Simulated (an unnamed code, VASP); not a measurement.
Two plane-wave programs on BPF2

```
B P F
1.0
     3.34516    0.00000    0.00000
    -1.67258    2.84019    0.00000
     0.00000    0.00000   32.00000
B P F
1 1 2
Direct
  0.33334 0.66667 0.50967
  0.66786 0.33571 0.49020
  0.33187 0.66374 0.55293
  0.66694 0.33388 0.44002
```

Change from the starting cell: strain along x +0.020, atoms relaxed.

Alike in both runs: functional PBE; dispersion D3(BJ); k mesh 9 × 9 × 1; occupations gaussian, width 0.02 eV; no spin polarisation.

The unnamed code relaxed the structure, and its values are those at the end. VASP's run is a single point on that final structure, the one shown.

|  | VASP | unnamed code |
| --- | --- | --- |
| version | VASP 6.6.1 | unnamed code |
| potentials or method | VASP PAW PBE potentials, release 64 (B, P, F), cutoff 520 eV | scalar-relativistic, plane waves, PAW |
| valence electrons in the cell | 22 | 22 |

|  | VASP | unnamed code | unnamed code less VASP |
| --- | --- | --- | --- |
| gap on the k mesh at the Fermi level (eV) | 0.91 | 0.92 | +0.012 |
| least direct gap on the mesh (eV) | 0.91 | 0.92 | +0.012 |
| rms of the force components (eV/Å) | 0.101 | 0.001 | -0.0992 |

The unnamed code's warnings: stress scf threshold loose.
